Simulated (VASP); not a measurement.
# CuRu (Fm-3m) in VASP: further runs

Runs on CuRu. Level: PBE. Tasks: relaxation of cell and atoms, single point.

All numbers are computed with VASP 6.6.1; they aren't measurements. Logs are shortened: lines on timing, memory, paths and dates and some standing lists are left out, and cuts for length are marked.

## Step 1: The cell of the first run

The structure is cubic, space group Fm-3m (No. 225). Conventional cell: a = 4.683 Å, b = 4.683 Å, c = 4.683 Å, α = 90.00°, β = 90.00°, γ = 90.00°. Cu (site symmetry m-3m) has 6 Ru at 2.34 Å within 3.1 Å. Within 3.1 Å of Ru (site symmetry m-3m) lie 6 Cu at 2.34 Å.

The cell was generated, and may not be a known phase.

## Step 2: Relaxation of cell and atoms, PBE

INCAR reads:

```
ALGO = Normal
EDIFF = 1E-7
EDIFFG = -0.04
ENCUT = 600
GGA = PE
GGA_COMPAT = F
IBRION = 2
ISIF = 3
ISMEAR = 0
LASPH = T
LCHARG = F
LREAL = F
LWAVE = F
NELM = 120
NELMIN = 4
NSW = 90
PREC = Accurate
SIGMA = 0.1
```

KPOINTS reads:

```
k-points
0
Gamma
  6 6 6
```

POSCAR reads:

```
CuRu
1.0
    0.0000000000      2.3417286600      2.3417286600
    2.3417286600      0.0000000000      2.3417286600
    2.3417286600      2.3417286600      0.0000000000
Cu Ru
1 1
Direct
    0.5000000000      0.5000000000      0.5000000000
    0.0000000000      0.0000000000      0.0000000000
```

Potentials or basis: VASP PAW PBE potentials, release 64 (Cu, Ru_pv).

Command:

```bash
cat potpaw_PBE.64/Cu/POTCAR potpaw_PBE.64/Ru_pv/POTCAR > POTCAR
mpirun -np 1 vasp_std > vasp.out
```

OUTCAR:

```text
EDIFF = 1E-7
   EDIFFG = -0.04
   ENCUT = 600
   GGA = PE
   IBRION = 2
   ISIF = 3
   ISMEAR = 0
   LASPH = T
   LREAL = F
   NELM = 120
   NELMIN = 4
   NSW = 90
   PREC = Accurate

 ion  position               nearest neighbor table
   1  0.500  0.500  0.500-   2 2.34   2 2.34   2 2.34   2 2.34   2 2.34   2 2.34
   2  0.000  0.000  0.000-   1 2.34   1 2.34   1 2.34   1 2.34   1 2.34   1 2.34

  LATTYP: Found a face centered cubic cell.
 ALAT       =     4.6834573200

  Lattice vectors:

 A1 = (   0.0000000000,   2.3417286600,   2.3417286600)
 A2 = (   2.3417286600,   0.0000000000,   2.3417286600)
 A3 = (   2.3417286600,   2.3417286600,   0.0000000000)

Analysis of symmetry for initial positions (statically):
=====================================================================
 Subroutine PRICEL returns:
 Original cell was already a primitive cell.

 Routine SETGRP: Setting up the symmetry group for a
 face centered cubic supercell.

 Subroutine GETGRP returns: Found 48 space group operations
 (whereof 48 operations were pure point group operations)
 out of a pool of 48 trial point group operations.

The static configuration has the point symmetry O_h .

Analysis of symmetry for dynamics (positions and initial velocities):
=====================================================================
 Subroutine PRICEL returns:
 Original cell was already a primitive cell.

 Routine SETGRP: Setting up the symmetry group for a
 face centered cubic supercell.

 Subroutine GETGRP returns: Found 48 space group operations
 (whereof 48 operations were pure point group operations)
 out of a pool of 48 trial point group operations.

The dynamic configuration has the point symmetry O_h .

 Subroutine INISYM returns: Found 48 space group operations
 (whereof 48 operations are pure point group operations),
 and found     1 'primitive' translations

----------------------------------------------------------------------------------------

                                     Primitive cell

  volume of cell :      25.6826

  direct lattice vectors                    reciprocal lattice vectors
     0.000000000  2.341728660  2.341728660    -0.213517479  0.213517479  0.213517479
     2.341728660  0.000000000  2.341728660     0.213517479 -0.213517479  0.213517479
     2.341728660  2.341728660  0.000000000     0.213517479  0.213517479 -0.213517479

  length of vectors
     3.311704430  3.311704430  3.311704430     0.369823122  0.369823122  0.369823122

  position of ions in fractional coordinates (direct lattice)
     0.500000000  0.500000000  0.500000000
     0.000000000  0.000000000  0.000000000

  ion indices of the primitive-cell ions
   primitive index   ion index
                 1           1
                 2           2

----------------------------------------------------------------------------------------

 KPOINTS: k-points

Automatic generation of k-mesh.
 Grid dimensions read from file:
 generate k-points for:    6    6    6

 Generating k-lattice:

  Cartesian coordinates                     Fractional coordinates (reciprocal lattice)
    -0.035586247  0.035586247  0.035586247     0.166666667  0.000000000  0.000000000
     0.035586247 -0.035586247  0.035586247     0.000000000  0.166666667  0.000000000
     0.035586247  0.035586247 -0.035586247     0.000000000  0.000000000  0.166666667

  Length of vectors
     0.061637187  0.061637187  0.061637187

  Shift w.r.t. Gamma in fractional coordinates (k-lattice)
     0.000000000  0.000000000  0.000000000

 Subroutine IBZKPT returns following result:
 ===========================================

 Found     16 irreducible k-points:

 Following reciprocal coordinates:
            Coordinates               Weight
  0.000000  0.000000  0.000000      1.000000
  0.166667  0.000000  0.000000      8.000000
  0.333333  0.000000  0.000000      8.000000
  0.500000  0.000000  0.000000      4.000000
  0.166667  0.166667  0.000000      6.000000
  0.333333  0.166667  0.000000     24.000000
[... 8 lines left out ...]
 -0.333333  0.333333  0.166667     24.000000
 -0.333333  0.500000  0.166667     12.000000
   k-points           NKPTS =     16   k-points in BZ     NKDIM =     16   number of bands    NBANDS=     16
   number of dos      NEDOS =    301   number of ions     NIONS =      2
   total plane-waves  NPLWV =  21952
   dimension x,y,z NGX =    28 NGY =   28 NGZ =   28
   dimension x,y,z NGXF=    56 NGYF=   56 NGZF=   56
   ions per type =               1   1
   NGX,Y,Z   is equivalent  to a cutoff of  14.06, 14.06, 14.06 a.u.
   NGXF,Y,Z  is equivalent  to a cutoff of  28.11, 28.11, 28.11 a.u.
 SYSTEM =  unknown system
   PREC   = accura    normal or accurate (medium, high low for compatibility)
   ISTART =      0    job   : 0-new  1-cont  2-samecut
   ICHARG =      2    charge: 1-file 2-atom 10-const
   ISPIN  =      1    spin polarized calculation?
   LNONCOLLINEAR =      F non collinear calculations
   LSORBIT =      F    spin-orbit coupling
   LASPH  =      T    aspherical Exc in radial PAW
   ENCUT  =  600.0 eV  44.10 Ry    6.64 a.u.   6.61  6.61  6.61*2*pi/ulx,y,z
   NELM   =    120;   NELMIN=  4; NELMDL= -5     # of ELM steps
   EDIFF  = 0.1E-06   stopping-criterion for ELM
   LREAL  =      F    real-space projection
   EDIFFG = -.4E-01   stopping-criterion for IOM
   NSW    =     90    number of steps for IOM
   IBRION =      2    ionic relax: 0-MD 1-quasi-New 2-CG
   NFREE  =      1    steps in history (QN), initial steepest desc. (CG)
   ISIF   =      3    stress and relaxation
   ISYM   =      2    0-nonsym 1-usesym 2-fastsym
   POTIM  = 0.5000    time-step for ionic-motion
   TEBEG  =    0.0;   TEEND  =   0.0 temperature during run
   PSTRESS=    0.0 pullay stress
   NELECT =      25.0000    total number of electrons
   NUPDOWN=      -1.0000    fix difference up-down
   EMIN   =  10.00;   EMAX   =-10.00  energy-range for DOS
   EFERMI =   0.00;   METHOD = LEGACY
   ISMEAR =     0;   SIGMA  =   0.10  broadening in eV -4-tet -1-fermi 0-gaus
   EFERMI_NEDOS =   21; number of points for ismear=-14 and -15
   IALGO  =     38    algorithm
   IMIX   =      4    mixing-type and parameters
     AMIX     =   0.40;   BMIX     =  1.00
     AMIX_MAG =   1.60;   BMIX_MAG =  1.00
  volume/ion in A,a.u.               =      12.84        86.66
  Fermi-wavevector in a.u.,A,eV,Ry     =   1.622463  3.066011 35.815810  2.632388
  Thomas-Fermi vector in A             =   2.716073
   LORBIT       =      0    0 simple, 1 ext, 2 COOP (PROOUT), +10 PAW based schemes
   GGA     = PE    functional components
   LHFCALC =     F    Hartree Fock is set to
   AEXX    =    0.0000 exact exchange contribution
   IVDW    =     0    specifies the selected vdW correction
   LEPSILON=     F    determine dielectric tensor
   LRPA    =     F    only Hartree local field effects (RPA)
 conjugate gradient relaxation of ions
 non-spin polarized calculation
 Gauss-broadening in eV      SIGMA  =   0.10
  energy-cutoff  :      600.00
  volume of cell :       25.68
 maximum number of plane-waves:       881
 NGX is ok and might be reduce to    28

--------------------------------------- Ionic step        1  -------------------------------------------

 number of electron      24.9999997 magnetization

 Free energy of the ion-electron system (eV)
  ---------------------------------------------------
  ext. energy  EPLUGINS =         0.00000000
  ---------------------------------------------------
  free energy    TOTEN  =       -10.20964100 eV

  energy without entropy =      -10.17879739  energy(sigma->0) =      -10.19421919

------------------------ aborting loop because EDIFF is reached ----------------------------------------

  FORCE on cell =-STRESS in cart. coord.  units (eV):
  Direction    XX          YY          ZZ          XY          YZ          ZX
  --------------------------------------------------------------------------------------
  -------------------------------------------------------------------------------------
  Total        5.0873572      5.0873572      5.0873572     -0.0000000      0.0000000     -0.0000000
  in kB      317.3679776    317.3679776    317.3679776     -0.0000000      0.0000000     -0.0000000
  external PRESSURE =     317.3679776 kB  Pullay stress =       0.0000000 kB

 VOLUME and BASIS-vectors are now :
 -----------------------------------------------------------------------------
  energy-cutoff  :      600.00
  volume of cell :       25.68
      direct lattice vectors                 reciprocal lattice vectors
     0.000000000  2.341728660  2.341728660    -0.213517479  0.213517479  0.213517479
     2.341728660  0.000000000  2.341728660     0.213517479 -0.213517479  0.213517479
     2.341728660  2.341728660  0.000000000     0.213517479  0.213517479 -0.213517479
[... 73 lines left out ...]
 POSITION                                       TOTAL-FORCE (eV/Angst)
 -----------------------------------------------------------------------------------
      2.45986      2.45986      2.45986         0.000000      0.000000     -0.000000
     -0.00000      0.00000      0.00000        -0.000000     -0.000000      0.000000
 -----------------------------------------------------------------------------------
    total drift:                                0.000000      0.000000      0.000000

  FREE ENERGIE OF THE ION-ELECTRON SYSTEM (eV)
  ---------------------------------------------------
  free  energy   TOTEN  =       -10.5433585282 eV

  energy  without entropy=      -10.5090670395  energy(sigma->0) =      -10.52621278

--------------------------------------- Ionic step        4  -------------------------------------------

 number of electron      24.9999989 magnetization

 Free energy of the ion-electron system (eV)
  ---------------------------------------------------
  ext. energy  EPLUGINS =         0.00000000
  ---------------------------------------------------
  free energy    TOTEN  =       -10.54406155 eV

  energy without entropy =      -10.50990853  energy(sigma->0) =      -10.52698504

 E-fermi :   7.7810     XC(G=0): -12.4915

 val. band max:        7.7644308033   @ k =   0.1667   0.1667   0.0000
 cond. band min:       7.8029769944   @ k =  -0.3333   0.3333   0.1667
 fundamental gap:      0.0385461910
 Fermi energy:         7.7809994706

 k-point     1 :       0.0000    0.0000    0.0000
  band No.  band energies     occupation
      1     -34.3420      2.00000
      2     -34.3420      2.00000
      3     -34.3420      2.00000
      4       0.5692      2.00000
      5       3.5902      2.00000
      6       3.5902      2.00000
[... 8 lines left out ...]
     15      18.3850      0.00000
     16      18.3850      0.00000
[... 305 lines left out ...]
 POSITION                                       TOTAL-FORCE (eV/Angst)
 -----------------------------------------------------------------------------------
      2.45510      2.45510      2.45510         0.000000      0.000000      0.000000
      0.00000      0.00000      0.00000        -0.000000     -0.000000     -0.000000
 -----------------------------------------------------------------------------------
    total drift:                                0.000000      0.000000      0.000000

  FREE ENERGIE OF THE ION-ELECTRON SYSTEM (eV)
  ---------------------------------------------------
  free  energy   TOTEN  =       -10.5440615473 eV

  energy  without entropy=      -10.5099085306  energy(sigma->0) =      -10.52698504

 reached required accuracy - stopping structural energy minimisation
```

It took 48 s on 1 thread of Intel Xeon 8481C, shared host; peak memory 0.17 GiB.

What came out:

```
Free energy                           : -10.5441 eV
Relaxed volume                        : 14.80 Å³/atom
Relaxed cell                          : a = 3.472 Å, b = 3.472 Å, c = 3.472 Å, α = 60.00°, β = 60.00°, γ = 60.00°
Space group after relaxing (to 0.1 Å) : Fm-3m (No. 225)
Energy gained by relaxing             : 167.2 meV/atom
Ionic steps                           : 4
Pressure after relaxing               : -0.2 GPa
Band gap on the k mesh                : zero (an odd number of electrons rules out a gap without spin polarisation)
```

Step by step:
```csv
step,energy change (eV),largest force (eV/Å),pressure (GPa),volume (Å³)
1,0.0000,0.0000,31.74,25.68
2,0.1755,0.0000,-19.46,36.35
3,-0.3337,0.0000,-1.15,29.77
4,-0.3344,0.0000,-0.19,29.60
```

Final structure:
```cif
data_structure
_symmetry_space_group_name_H-M 'P 1'
_symmetry_Int_Tables_number 1
_cell_length_a 3.4720
_cell_length_b 3.4720
_cell_length_c 3.4720
_cell_angle_alpha 60.000
_cell_angle_beta 60.000
_cell_angle_gamma 60.000
_cell_volume 29.60
loop_
_atom_site_label
_atom_site_type_symbol
_atom_site_fract_x
_atom_site_fract_y
_atom_site_fract_z
_atom_site_occupancy
Cu1 Cu 0.50000 0.50000 0.50000 1
Ru1 Ru 0.00000 0.00000 0.00000 1
```

Caveat: the k points lie up to 0.37 Å⁻¹ apart in the final cell, too coarse for converged energies and pressures of a metal; the volume moved by over 15 % at a fixed basis, so the end points are rough.

## Step 3: Single point, PBE

INCAR reads:

```
SYSTEM = CuRu
PREC     = Accurate       ! precision mode
ENCUT    = 600            ! plane-wave cutoff, eV
EDIFF    = 1E-6           ! SCF threshold, eV
ISMEAR   = 0              ! smearing method
SIGMA    = 0.1            ! smearing width, eV
LREAL    = .FALSE.        ! projectors in reciprocal space
LASPH    = .TRUE.         ! aspherical terms in the spheres
NELM     = 120            ! most SCF steps
ALGO     = Normal         ! electronic algorithm
ISIF     = 2              ! what is computed and relaxed
LWAVE    = .FALSE.        ! write WAVECAR
LCHARG   = .FALSE.        ! write CHGCAR
GGA      = PE             ! functional
NBANDS   = 20             ! bands
GGA_COMPAT= .FALSE.
```

KPOINTS reads:

```
Automatic mesh
0
G
  6 6 6
  0 0 0
```

POSCAR is that of step 2.

Potentials or basis: VASP PAW PBE potentials, release 64 (Cu, Ru_pv).

Command:

```bash
cat potpaw_PBE.64/Cu/POTCAR potpaw_PBE.64/Ru_pv/POTCAR > POTCAR
mpirun -np 1 vasp_std > vasp.out
```

Run time: 14 s. Hardware: 1 thread of Intel Xeon 8481C, shared host; peak memory 0.16 GiB.

The run converged. Its results:

| Property | Result |
| --- | --- |
| Free energy | -10.2096 eV |
| Pressure | 31.8 GPa |
| Band gap on the k mesh | zero (an odd number of electrons rules out a gap without spin polarisation) |

Levels at points of the mesh, in eV from the Fermi level:
```
           k point  band 8  band 9  band 10  band 11  band 12  band 13  band 14  band 15  band 16  band 17
(0.00, 0.00, 0.00)   -4.56   -4.56     0.11     0.11     0.11     1.54     1.54    11.47    11.57    11.57
(0.50, 0.00, 0.00)   -2.82   -2.82    -2.53    -2.53    -1.00    -0.21    -0.21     2.65    11.63    12.38
(0.50, 0.50, 0.00)   -2.66   -2.66    -0.61    -0.12     0.25     0.25     1.71     5.63     5.63     6.31
```

Caveat: the k points lie up to 0.39 Å⁻¹ apart, too coarse for converged energies and pressures of a metal; an empty level that is flat over the whole mesh can mark a ghost state of the potentials, or a narrow d or f band.

[end of part 1 of 2]

The gap in the log of VASP goes by the Fermi energy; the results here count the filled bands.